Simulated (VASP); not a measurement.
A run of VASP 6.6.1:

File POSCAR:

```
BaO
1.0
    0.0000000000      2.7867887712      2.7867887712
    2.7867887712      0.0000000000      2.7867887712
    2.7867887712      2.7867887712      0.0000000000
Ba O
1 1
Direct
    0.5000000000      0.5000000000      0.5000000000
    0.0000000000      0.0000000000      0.0000000000
```

Contents of INCAR.step1:

```
SYSTEM = BaO
PREC = Accurate
ENCUT = 1480
ISMEAR = 0
SIGMA = 0.05
LREAL = .False.
LASPH = .True.
NELM = 120
NBANDS = 15
GGA = PE
ALGO = Normal
EDIFF = 1E-5
LWAVE = .True.
LCHARG = .False.
GGA_COMPAT = .False.
```

The input INCAR.step2:

```
SYSTEM = BaO
PREC = Accurate
ENCUT = 1480
EDIFF = 1E-6
ISMEAR = 0
SIGMA = 0.05
LREAL = .False.
LASPH = .True.
NELM = 120
ALGO = Normal
ISIF = 2
LWAVE = .False.
LCHARG = .False.
METAGGA = R2SCAN
LMIXTAU = .True.
NBANDS = 15
ISTART = 1
GGA_COMPAT = .False.
```

Contents of KPOINTS:

```
Automatic mesh
0
Gamma
  8 8 8
  0 0 0
```

Potentials or basis: VASP PAW PBE potentials, release 64 (Ba_sv, O_h).

Command:

```bash
$ cat potpaw_PBE.64/Ba_sv/POTCAR potpaw_PBE.64/O_h/POTCAR > POTCAR
$ cp INCAR.step1 INCAR
$ mpirun -np 1 vasp_std > vasp.out
$ cp INCAR.step2 INCAR
$ mpirun -np 1 vasp_std > vasp.out
```

Hardware: 1 thread of Intel(R) Xeon(R) Platinum 8259CL CPU @ 2.50GHz (Skylake/Cascade Lake), with other jobs on the host.

Problem. Estimate the wall time of this run.

Solution. Wall time 5.4 min on 1 thread of Intel(R) Xeon(R) Platinum 8259CL CPU @ 2.50GHz (Skylake/Cascade Lake), with other jobs on the host, peak memory 0.46 GiB. Counts: k points 29.
